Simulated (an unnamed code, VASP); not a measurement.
# One calculation of BAs, two programs

```
B As
1.0
     3.37526    0.00000    0.00000
    -1.68763    2.92306    0.00000
     0.00000    0.00000   17.50000
B As
2 2
Direct
  0.33333 0.66667 0.25714
  0.00000 0.00000 0.49600
  0.66667 0.33333 0.25714
  0.33333 0.66667 0.49600
```

Alike in both runs: task single point; functional PBE; dispersion D3(BJ); k mesh 9 × 9 × 1; occupations gaussian, width 0.05 eV; no spin polarisation.

|  | VASP | unnamed code |
| --- | --- | --- |
| version | VASP 6.6.1 | unnamed code |
| potentials or method | VASP PAW PBE potentials, release 64 (B, As), cutoff 420 eV | scalar-relativistic, plane waves, PAW |
| valence electrons in the cell | 16 | 36 |

|  | VASP | unnamed code | unnamed code less VASP |
| --- | --- | --- | --- |
| gap on the k mesh at the Fermi level (eV) | 0.65 | 0.66 | +0.011 |
| least direct gap on the mesh (eV) | 0.65 | 0.66 | +0.011 |
| rms of the force components (eV/Å) | 0.033 | 0.033 | 0.0000 |

VASP's potentials hold 16 valence electrons a cell and the unnamed code's 36, so a difference there can come from the potentials and not from the codes.

Cost of the runs:

|  | VASP | unnamed code |
| --- | --- | --- |
| wall time | not given | 4.6 s |
| run on | 1 core | 1 thread |
| processor | Intel Xeon 8259CL | Arm Neoverse V2 |
| launch command | `mpirun -np 1 vasp_std > vasp.out` | `dft run input.yaml --threads 1 --pin off --max-ram 3072MiB --backend cpu --events-out ev --progress --plain --runs-dir out` |

Each run was timed once on a shared host, so it is rough. A time includes anything else that the run computed. The unnamed code was a development build.
